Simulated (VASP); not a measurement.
# GaSb in VASP: further runs, part 2 of 2

VASP 6.6.1. The steps go on from the part before.

### 4 Single point, r2SCAN (strain -0.5%)

POSCAR reads:

```
GaSb
1.0
    0.0000000000      3.0505494054      3.0505494054
    3.0505494054      0.0000000000      3.0505494054
    3.0505494054      3.0505494054      0.0000000000
Ga Sb
1 1
Direct
    0.0000000000      0.0000000000      0.0000000000
    0.2500000000      0.2500000000      0.2500000000
```

INCAR.step1 reads:

```
PREC = Accurate
ENCUT = 550
ISMEAR = -1
SIGMA = 0.02
LREAL = F
LASPH = T
NELM = 120
NBANDS = 21
GGA = PE
ALGO = Normal
EDIFF = 1E-5
LWAVE = T
LCHARG = F
GGA_COMPAT = F
```

INCAR.step2 reads:

```
PREC = Accurate
ENCUT = 550
EDIFF = 1E-6
ISMEAR = -1
SIGMA = 0.02
LREAL = F
LASPH = T
NELM = 120
ALGO = Normal
ISIF = 2
LWAVE = F
LCHARG = T
METAGGA = R2SCAN
LMIXTAU = T
LELF = T
LVHAR = T
NBANDS = 21
ISTART = 1
GGA_COMPAT = F
```

KPOINTS reads:

```
regular mesh
0
Gamma
  8 8 8
```

Potentials or basis: VASP PAW PBE potentials, release 64 (Ga_d, Sb_d_GW).

The run is started by

```sh
$ cat potpaw_PBE.64/Ga_d/POTCAR potpaw_PBE.64/Sb_d_GW/POTCAR > POTCAR
$ cp INCAR.step1 INCAR
$ mpirun -np 1 vasp_std > vasp.out
$ cp INCAR.step2 INCAR
$ mpirun -np 1 vasp_std > vasp.out
```

OUTCAR:

```text
PREC = Accurate
   ENCUT = 550
   EDIFF = 1E-6
   ISMEAR = -1
   LREAL = F
   LASPH = T
   NELM = 120
   ISIF = 2
   METAGGA = R2SCAN
   ISTART = 1

 ion  position               nearest neighbor table
   1  0.000  0.000  0.000-   2 2.64   2 2.64   2 2.64   2 2.64
   2  0.250  0.250  0.250-   1 2.64   1 2.64   1 2.64   1 2.64

  LATTYP: Found a face centered cubic cell.
 ALAT       =     6.1010988108

  Lattice vectors:

 A1 = (   0.0000000000,   3.0505494054,   3.0505494054)
 A2 = (   3.0505494054,   0.0000000000,   3.0505494054)
 A3 = (   3.0505494054,   3.0505494054,   0.0000000000)

Analysis of symmetry for initial positions (statically):
=====================================================================
 Subroutine PRICEL returns:
 Original cell was already a primitive cell.

 Routine SETGRP: Setting up the symmetry group for a
 face centered cubic supercell.

 Subroutine GETGRP returns: Found 24 space group operations
 (whereof 24 operations were pure point group operations)
 out of a pool of 48 trial point group operations.

The static configuration has the point symmetry T_d .

Analysis of symmetry for dynamics (positions and initial velocities):
=====================================================================
 Subroutine PRICEL returns:
 Original cell was already a primitive cell.

 Routine SETGRP: Setting up the symmetry group for a
 face centered cubic supercell.

 Subroutine GETGRP returns: Found 24 space group operations
 (whereof 24 operations were pure point group operations)
 out of a pool of 48 trial point group operations.

The dynamic configuration has the point symmetry T_d .

 Subroutine INISYM returns: Found 24 space group operations
 (whereof 24 operations are pure point group operations),
 and found     1 'primitive' translations

----------------------------------------------------------------------------------------

                                     Primitive cell

  volume of cell :      56.7759

  direct lattice vectors                    reciprocal lattice vectors
     0.000000000  3.050549405  3.050549405    -0.163904902  0.163904902  0.163904902
     3.050549405  0.000000000  3.050549405     0.163904902 -0.163904902  0.163904902
     3.050549405  3.050549405  0.000000000     0.163904902  0.163904902 -0.163904902

  length of vectors
     4.314128342  4.314128342  4.314128342     0.283891617  0.283891617  0.283891617

  position of ions in fractional coordinates (direct lattice)
     0.000000000  0.000000000  0.000000000
     0.250000000  0.250000000  0.250000000

  ion indices of the primitive-cell ions
   primitive index   ion index
                 1           1
                 2           2

----------------------------------------------------------------------------------------

 KPOINTS: regular mesh

Automatic generation of k-mesh.
 Grid dimensions read from file:
 generate k-points for:    8    8    8

 Generating k-lattice:

  Cartesian coordinates                     Fractional coordinates (reciprocal lattice)
    -0.020488113  0.020488113  0.020488113     0.125000000  0.000000000  0.000000000
     0.020488113 -0.020488113  0.020488113     0.000000000  0.125000000  0.000000000
     0.020488113  0.020488113 -0.020488113     0.000000000  0.000000000  0.125000000

  Length of vectors
     0.035486452  0.035486452  0.035486452

  Shift w.r.t. Gamma in fractional coordinates (k-lattice)
     0.000000000  0.000000000  0.000000000

 Subroutine IBZKPT returns following result:
 ===========================================

 Found     29 irreducible k-points:

 Following reciprocal coordinates:
            Coordinates               Weight
  0.000000  0.000000  0.000000      1.000000
  0.125000  0.000000  0.000000      8.000000
  0.250000  0.000000  0.000000      8.000000
  0.375000  0.000000  0.000000      8.000000
  0.500000  0.000000  0.000000      4.000000
  0.125000  0.125000  0.000000      6.000000
[... 16 lines left out ...]
  0.500000  0.250000  0.125000     48.000000
 -0.375000  0.250000  0.125000     24.000000
 [... further k-points ...]
   k-points           NKPTS =     29   k-points in BZ     NKDIM =     29   number of bands    NBANDS=     21
   number of dos      NEDOS =    301   number of ions     NIONS =      2
   total plane-waves  NPLWV =  46656
   dimension x,y,z NGX =    36 NGY =   36 NGZ =   36
   dimension x,y,z NGXF=    72 NGYF=   72 NGZF=   72
   ions per type =               1   1
   NGX,Y,Z   is equivalent  to a cutoff of  13.87, 13.87, 13.87 a.u.
   NGXF,Y,Z  is equivalent  to a cutoff of  27.75, 27.75, 27.75 a.u.
 SYSTEM =  unknown system
   PREC   = accura    normal or accurate (medium, high low for compatibility)
   ISTART =      1    job   : 0-new  1-cont  2-samecut
   ICHARG =      0    charge: 1-file 2-atom 10-const
   ISPIN  =      1    spin polarized calculation?
   LNONCOLLINEAR =      F non collinear calculations
   LSORBIT =      F    spin-orbit coupling
   LASPH  =      T    aspherical Exc in radial PAW
   ENCUT  =  550.0 eV  40.42 Ry    6.36 a.u.   8.25  8.25  8.25*2*pi/ulx,y,z
   NELM   =    120;   NELMIN=  2; NELMDL=  0     # of ELM steps
   EDIFF  = 0.1E-05   stopping-criterion for ELM
   LREAL  =      F    real-space projection
   EDIFFG = 0.1E-04   stopping-criterion for IOM
   NSW    =      0    number of steps for IOM
   IBRION =     -1    ionic relax: 0-MD 1-quasi-New 2-CG
   NFREE  =      0    steps in history (QN), initial steepest desc. (CG)
   ISIF   =      2    stress and relaxation
   ISYM   =      2    0-nonsym 1-usesym 2-fastsym
   POTIM  = 0.5000    time-step for ionic-motion
   TEBEG  =    0.0;   TEEND  =   0.0 temperature during run
   PSTRESS=    0.0 pullay stress
   NELECT =      28.0000    total number of electrons
   NUPDOWN=      -1.0000    fix difference up-down
   EMIN   =  10.00;   EMAX   =-10.00  energy-range for DOS
   EFERMI =   0.00;   METHOD = LEGACY
   ISMEAR =    -1;   SIGMA  =   0.02  broadening in eV -4-tet -1-fermi 0-gaus
   EFERMI_NEDOS =   21; number of points for ismear=-14 and -15
   IALGO  =     38    algorithm
   IMIX   =      4    mixing-type and parameters
     AMIX     =   0.40;   BMIX     =  1.00
     AMIX_MAG =   1.60;   BMIX_MAG =  1.00
  volume/ion in A,a.u.               =      28.39       191.57
  Fermi-wavevector in a.u.,A,eV,Ry     =   1.293420  2.444209 22.761653  1.672934
  Thomas-Fermi vector in A             =   2.425066
   LORBIT       =      0    0 simple, 1 ext, 2 COOP (PROOUT), +10 PAW based schemes
   METAGGA = R2SCAN    functional components
   LHFCALC =     F    Hartree Fock is set to
   AEXX    =    0.0000 exact exchange contribution
   IVDW    =     0    specifies the selected vdW correction
   LEPSILON=     F    determine dielectric tensor
   LRPA    =     F    only Hartree local field effects (RPA)
 non-spin polarized calculation
  energy-cutoff  :      550.00
  volume of cell :       56.78
 maximum number of plane-waves:      1687
 NGX is ok and might be reduce to    36
   NGX = 17   NGY = 17   NGZ = 17

 number of electron      28.0000013 magnetization

 Free energy of the ion-electron system (eV)
  ---------------------------------------------------
  ext. energy  EPLUGINS =         0.00000000
  ---------------------------------------------------
  free energy    TOTEN  =       -37.63056940 eV

  energy without entropy =      -37.63056939  energy(sigma->0) =      -37.63056940

 E-fermi :   4.0109     XC(G=0): -10.1132

 val. band max:        3.7447097508   @ k =   0.0000   0.0000   0.0000
 cond. band min:       4.2552458924   @ k =   0.0000   0.0000   0.0000
 fundamental gap:      0.5105361416
 Fermi energy:         4.0109123350

 k-point     1 :       0.0000    0.0000    0.0000
  band No.  band energies     occupation
      1     -25.7542      2.00000
      2     -25.7542      2.00000
      3     -25.7542      2.00000
      4     -25.7274      2.00000
      5     -25.7274      2.00000
      6     -11.7617      2.00000
[... 13 lines left out ...]
     20      12.9685      0.00000
     21      12.9686      0.00000

 k-point     2 :       0.1250    0.0000    0.0000
  band No.  band energies     occupation
      1     -25.7541      2.00000
      2     -25.7536      2.00000
      3     -25.7536      2.00000
      4     -25.7273      2.00000
      5     -25.7273      2.00000
      6     -11.7665      2.00000
[... 13 lines left out ...]
     20      12.1049      0.00000
     21      12.1049      0.00000
[... 487 lines left out ...]
      5     -25.7256      2.00000
      6     -11.7966      2.00000
[... 13 lines left out ...]
     20      13.1371      0.00000
     21      14.6395      0.00000

 k-point    24 :      -0.3750    0.2500    0.1250
  band No.  band energies     occupation
      1     -25.7532      2.00000
      2     -25.7512      2.00000
      3     -25.7490      2.00000
      4     -25.7271      2.00000
      5     -25.7257      2.00000
      6     -11.7995      2.00000
[... 13 lines left out ...]
     20      14.0804      0.00000
     21      14.6410      0.00000

 [... further k-points ...]
[... 5 lines left out ...]
  --------------------------------------------------------------------------------------
  -------------------------------------------------------------------------------------
  Total        0.3001395      0.3001395      0.3001395     -0.0000000     -0.0000000      0.0000000
  in kB        8.4697301      8.4697301      8.4697301     -0.0000000     -0.0000000      0.0000000
  external PRESSURE =       8.4697301 kB  Pullay stress =       0.0000000 kB

 VOLUME and BASIS-vectors are now :
 -----------------------------------------------------------------------------
  energy-cutoff  :      550.00
  volume of cell :       56.78
      direct lattice vectors                 reciprocal lattice vectors
     0.000000000  3.050549405  3.050549405    -0.163904902  0.163904902  0.163904902
     3.050549405  0.000000000  3.050549405     0.163904902 -0.163904902  0.163904902
     3.050549405  3.050549405  0.000000000     0.163904902  0.163904902 -0.163904902

 POSITION                                       TOTAL-FORCE (eV/Angst)
 -----------------------------------------------------------------------------------
      0.00000      0.00000      0.00000         0.000000      0.000000      0.000000
      1.52527      1.52527      1.52527        -0.000000     -0.000000     -0.000000
 -----------------------------------------------------------------------------------
    total drift:                                0.000000      0.000000     -0.000000

  FREE ENERGIE OF THE ION-ELECTRON SYSTEM (eV)
  ---------------------------------------------------
  free  energy   TOTEN  =       -37.6305694024 eV

  energy  without entropy=      -37.6305693918  energy(sigma->0) =      -37.63056940
```

OSZICAR.step1:

```text
N       E                     dE             d eps       ncg     rms          rms(c)
DAV:   1     0.180716484744E+03    0.18072E+03   -0.11929E+04  1638   0.123E+04
DAV:   2     0.129063258809E+02   -0.16781E+03   -0.16280E+03  2146   0.126E+03
DAV:   3    -0.672387766887E+01   -0.19630E+02   -0.19544E+02  2010   0.184E+02
DAV:   4    -0.739267894966E+01   -0.66880E+00   -0.66849E+00  1805   0.225E+01
DAV:   5    -0.741348605860E+01   -0.20807E-01   -0.20801E-01  1658   0.360E+00    0.292E+00
DAV:   6    -0.737103632880E+01    0.42450E-01   -0.89012E-02  2042   0.571E+00    0.180E+00
DAV:   7    -0.735552375624E+01    0.15513E-01   -0.38594E-02  1884   0.470E+00    0.222E-01
DAV:   8    -0.735657422869E+01   -0.10505E-02   -0.54898E-03  1715   0.131E+00    0.745E-02
DAV:   9    -0.735717758725E+01   -0.60336E-03   -0.70481E-04  1556   0.390E-01    0.289E-02
DAV:  10    -0.735725972172E+01   -0.82134E-04   -0.10448E-04  1517   0.120E-01    0.947E-03
DAV:  11    -0.735726988748E+01   -0.10166E-04   -0.23248E-05  1171   0.715E-02    0.265E-03
DAV:  12    -0.735727052170E+01   -0.63422E-06   -0.23938E-06   854   0.234E-02
   1 F= -.73572705E+01 E0= -.73572285E+01  d E =-.840332E-04
```

Run time: 2.5 min. Hardware: 1 thread of AMD EPYC 9R45 (Zen 5), shared host; peak memory 0.22 GiB.

What came out:

```yaml
Free_energy: -37.6306 eV
Pressure: 0.8 GPa
Band_gap_on_the_k_mesh: 0.51 eV
```

Caveat: the cell differs from its parent crystal (strain -0.5%); semilocal functionals underestimate gaps, and a narrow one can read as zero; the PAW data sets were made with another functional, which shifts forces and pressure a little; spin-orbit coupling is left out, which moves the levels of the heavy elements. A k mesh can miss the band edges.

### 5 Single point, r2SCAN (strain along [111] -1.5%)

POSCAR reads:

```
GaSb
1.0
   -0.0306587880      3.0352200114      3.0352200114
    3.0352200114     -0.0306587880      3.0352200114
    3.0352200114      3.0352200114     -0.0306587880
Ga Sb
1 1
Direct
   -0.0007094209     -0.0007094209     -0.0007094209
    0.2507094209      0.2507094209      0.2507094209
```

INCAR.step1 reads:

```
SYSTEM = GaSb
  ALGO = Normal
  EDIFF = 1E-5
  ENCUT = 550
  GGA = PE
  GGA_COMPAT = .False.
  ISMEAR = -1
  LASPH = .True.
  LCHARG = .False.
  LREAL = .False.
  LWAVE = .True.
  NBANDS = 21
  NELM = 120
  PREC = Accurate
  SIGMA = 0.02
```

INCAR.step2 reads:

```
SYSTEM = GaSb
  ALGO = Normal
  EDIFF = 1E-6
  ENCUT = 550
  GGA_COMPAT = .False.
  ISIF = 2
  ISMEAR = -1
  ISTART = 1
  LASPH = .True.
  LCHARG = .False.
  LMIXTAU = .True.
  LREAL = .False.
  LWAVE = .False.
  METAGGA = R2SCAN
  NBANDS = 21
  NELM = 120
  PREC = Accurate
  SIGMA = 0.02
```

KPOINTS reads:

```
k-points
0
Gamma
  8 8 8
  0 0 0
```

The run is started by

```sh
$ cat potpaw_PBE.64/Ga_d/POTCAR potpaw_PBE.64/Sb_d_GW/POTCAR > POTCAR
$ cp INCAR.step1 INCAR
$ mpirun -np 1 vasp_std > vasp.out
$ cp INCAR.step2 INCAR
$ mpirun -np 1 vasp_std > vasp.out
```

It took 3.1 min on 1 thread of Intel Xeon Platinum 8488C (Sapphire Rapids), shared host; peak memory 0.29 GiB.

It converged, with:

```
Free energy            : -37.6282 eV
Pressure               : 0.8 GPa
Band gap on the k mesh : 0.43 eV
```

Forces in eV/Å, atoms in the order of the input:
```
Ga  -0.001 -0.001 -0.001
Sb   0.001  0.001  0.001
```

Stress tensor (GPa, compression positive):
```
0.84 0.45 0.45
0.45 0.84 0.45
0.45 0.45 0.84
```

Levels at points of the mesh, in eV from the valence-band top:
```csv
k point,band 12,band 13,band 14,band 15,band 16,band 17
"(0.00, 0.00, 0.00)",-0.11,-0.11,0.00,0.43,2.87,2.87
"(0.50, 0.00, 0.00)",-6.70,-1.30,-1.24,0.68,3.96,4.00
"(0.50, 0.50, 0.00)",-7.15,-2.85,-2.74,1.03,1.42,9.24
"(0.50, 0.50, 0.50)",-6.67,-1.37,-1.37,0.49,3.90,3.90
```

Caveat: the cell differs from its parent crystal (strain along [111] -1.5%); semilocal functionals underestimate gaps, and a narrow one can read as zero; the PAW data sets were made with another functional, which shifts forces and pressure a little; spin-orbit coupling is left out, which moves the levels of the heavy elements.

### 6 The runs side by side

```csv
level,potentials or basis,cell,k mesh,cutoff (eV),grid for exact exchange (PRECFOCK),share of exact exchange,screening parameter,gap on the mesh (eV),pressure (GPa)
HSE06,"VASP PAW PBE potentials, release 64 (Ga_d, Sb)","a = 4.314 Å, angles 60.0°, 2 atoms, atomic positions A",6 × 6 × 6,520,Normal,0.25,0.2079 1/Å,0.91,0.6
r2SCAN,"VASP PAW PBE potentials, release 64 (Ga_d, Sb_d_GW)","a = 4.328, b = 4.328, c = 4.227 Å, angles 60.8, 60.8, 58.5°, 2 atoms, atomic positions A",8 × 8 × 8,550,-,-,-,0.51,1.7
r2SCAN,"VASP PAW PBE potentials, release 64 (Ga_d, Sb_d_GW)","a = 4.314 Å, angles 60.0°, 2 atoms, atomic positions A",8 × 8 × 8,550,-,-,-,0.51,0.8
r2SCAN,"VASP PAW PBE potentials, release 64 (Ga_d, Sb_d_GW)","a = 4.293 Å, angles 60.7°, 2 atoms, atomic positions B",8 × 8 × 8,550,-,-,-,0.43,0.8
```

Alike in all rows: task single point; no spin polarisation; smearing fermi-dirac 0.02 eV.

Caveats: the PAW data sets were made with another functional, which shifts forces and pressure a little; spin-orbit coupling is left out, which moves the levels of the heavy elements; semilocal functionals underestimate gaps, and a narrow one can read as zero (at least some runs).

Absolute energies hang on the potentials; compare differences alone.
